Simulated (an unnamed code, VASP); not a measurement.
**Hf: VASP beside the unnamed code**

The input INCAR:

```
SYSTEM = Hf
  ALGO = Normal
  EDIFF = 1E-8
  ENCUT = 400
  GGA = PE
  GGA_COMPAT = .FALSE.
  ISIF = 2
  ISMEAR = -1
  LASPH = .TRUE.
  LCHARG = .FALSE.
  LEFG = .TRUE.
  LREAL = .FALSE.
  LWAVE = .FALSE.
  NBANDS = 11
  NELM = 120
  PREC = Accurate
  SIGMA = 0.03
```

File KPOINTS:

```
k-points
0
G
  13 13 13
  0 0 0
```

POSCAR

```
Hf
1.0
    0.0000000000      2.2347024152      2.2347024152
    2.2347024152      0.0000000000      2.2347024152
    2.2347024152      2.2347024152      0.0000000000
Hf
1
Direct
    0.0000000000      0.0000000000      0.0000000000
```

Input for the unnamed code:

```yaml
crystal:
  lattice:
    - [0.0, 2.2347024152, 2.2347024152]
    - [2.2347024152, 0.0, 2.2347024152]
    - [2.2347024152, 2.2347024152, 0.0]
  atoms:
    - { symbol: Hf, position: [0.0, 0.0, 0.0] }
kpoints:
  mp_grid: { grid: [13, 13, 13] }
scf:
  occupations: { method: fermi_dirac, width: 0.03 }
hamiltonian:
  xc: pbe
  pseudopotentials: { kind: paw }
output:
  forces: true
  stress: true
  eigenvalues: true
  efg: { contact_densities: true }
```

Change from the starting cell: volume scaled by 1.02, PAW files.

Alike in both runs: task electric field gradients; functional PBE; k mesh 13 × 13 × 13; occupations fermi-dirac, width 0.03 eV; no spin polarisation.

|  | VASP | unnamed code |
| --- | --- | --- |
| version | VASP 6.6.1 | unnamed code |
| potentials or method | VASP PAW PBE potentials, release 64 (Hf_pv) | PAW with the unnamed code's default frozen-core files, scalar-relativistic |
| plane-wave cutoff (eV) | 400 | 420 |
| valence electrons in the cell | 10 | 26 |

|  | VASP | unnamed code | unnamed code less VASP |
| --- | --- | --- | --- |
| pressure (GPa) | 0.5 | 1.0 | +0.50 |

With one functional, cell and mesh, what is left measures potentials, basis and numerics. VASP's potentials hold 10 valence electrons a cell and the unnamed code's 26, so a difference there can come from the potentials and not from the codes.

Neither program's run includes spin-orbit coupling.
